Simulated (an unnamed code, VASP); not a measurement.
NbC: VASP beside the unnamed code

INCAR

```
SYSTEM = NbC
PREC = Accurate
ENCUT = 600
EDIFF = 1E-6
ISMEAR = -1
SIGMA = 0.05
LREAL = .False.
LASPH = .True.
NELM = 120
ALGO = Normal
ISIF = 2
LWAVE = .False.
LCHARG = .False.
GGA = PS
NBANDS = 16
GGA_COMPAT = .False.
```

File KPOINTS:

```
Automatic mesh
0
Gamma
  10 10 10
  0 0 0
```

Contents of POSCAR:

```
NbC
1.0
    0.0000000000      2.2639553458      2.2639553458
    2.2639553458      0.0000000000      2.2639553458
    2.2639553458      2.2639553458      0.0000000000
Nb C
1 1
Direct
    0.0000000000      0.0000000000      0.0000000000
    0.5000000000      0.5000000000      0.5000000000
```

File input.yaml:

```yaml
crystal:
  lattice:
    - [0.0, 2.2639553458, 2.2639553458]
    - [2.2639553458, 0.0, 2.2639553458]
    - [2.2639553458, 2.2639553458, 0.0]
  atoms:
    - { symbol: Nb, position: [0.0, 0.0, 0.0] }
    - { symbol: C, position: [0.5, 0.5, 0.5] }
hamiltonian:
  xc: pbesol
  pseudopotentials: { kind: paw }
kpoints:
  mp_grid: { grid: [10, 10, 10] }
scf:
  occupations: { method: fermi_dirac, width: 0.05 }
output:
  forces: true
  stress: true
  eigenvalues: true
  write_density: true
  write_potential: true
  elf: true
  volumetric_format: npy
```

Alike in both runs: task single point; functional PBEsol; k mesh 10 × 10 × 10; occupations fermi-dirac, width 0.05 eV; no spin polarisation.

```csv
,VASP,unnamed code
version,VASP 6.6.1,unnamed code
potentials or method,"VASP PAW PBE potentials, release 64 (Nb_sv, C)",unnamed-code PAW
plane-wave cutoff (eV),600,420
valence electrons in the cell,17,17
```

The unnamed code gave:

| Quantity | Value |
| --- | --- |
| gap on the k mesh at the Fermi level (eV) | none |
| pressure (GPa) | -15.1 |

Problem. What did VASP give for the same quantities?

Solution. gap on the k mesh at the Fermi level (eV): none; pressure (GPa): -15.6.

VASP's potentials were made for PBE, not for PBEsol. A gap of «none» marks a metal or a gap that the smearing closes.

Run times:

|  | VASP | unnamed code |
| --- | --- | --- |
| wall time | not given | 1.4 s |
| run on | 1 core | 1 thread |
| processor | Intel Xeon Platinum 8375C (Ice Lake) | Intel Xeon at 2.3 GHz |
| launch command | `mpirun -np 1 vasp_std > vasp.out` | `dft run input.yaml --threads 1 --pin off --max-ram 3584MiB --backend cpu --events-out ev --progress --plain --runs-dir out` |

Each time is that of a single run on a shared host, so it is rough. A run may also have computed things that aren't shown. The unnamed code was a development build.
